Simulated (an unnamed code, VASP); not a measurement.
## NiO: VASP beside the unnamed code

```
Ni O
1.0
     0.00000    2.06217    2.06217
     2.06217    0.00000    2.06217
     2.06217    2.06217    0.00000
Ni O
1 1
Direct
  0.00000 0.00000 0.00000
  0.75000 0.75000 0.75000
```

Alike in both runs: task single point; functional HF; k mesh 6 × 6 × 6; occupations fermi-dirac, width 0.05 eV; collinear spin.

|  | VASP | unnamed code |
| --- | --- | --- |
| version | VASP 6.6.1 | unnamed code |
| potentials or method | VASP PAW PBE potentials, release 64 (Ni, O) | unnamed-code PAW |
| plane-wave cutoff (eV) | 520 | 420 |
| valence electrons in the cell | 16 | 24 |

The unnamed code gave:

- gap on the k mesh at the Fermi level (eV): 5.43
- least direct gap on the mesh (eV): 7.70
- pressure (GPa): 79.0
- net moment per atom (μB): 1.00
- size of the moment on the site where the two differ most (μB): 2.27

What did VASP give for the same quantities?

gap on the k mesh at the Fermi level (eV): 5.42; least direct gap on the mesh (eV): 7.53; pressure (GPa): 79.4; net moment per atom (μB): 1.00; size of the moment on the site where the two differ most (μB): 2.09.

VASP's potentials were made for PBE, not for HF. Site moments also hang on the region over which each program counts them. Both programs put the cell under a high pressure, so it lies far from rest at this level. VASP's potentials hold 16 valence electrons a cell and the unnamed code's 24, so a difference there can come from the potentials and not from the codes.

The k mesh is coarse, so the values compare programs but aren't converged. Noted on VASP's run: the cell as given lies far from equilibrium. Noted on the unnamed code's run: the magnetic or orbital state may not be the lowest; Pulay correction over one GPa; the cell as given lies far from equilibrium.

Time and hardware:

- unnamed code: 37 s of wall time on 1 NVIDIA H100 GPU, with 2 threads of an AMD EPYC 7R13 (Zen 3).

Each time is that of a single run on a shared host, so it is rough. A run may also have computed things that aren't shown. The unnamed code was a development build.
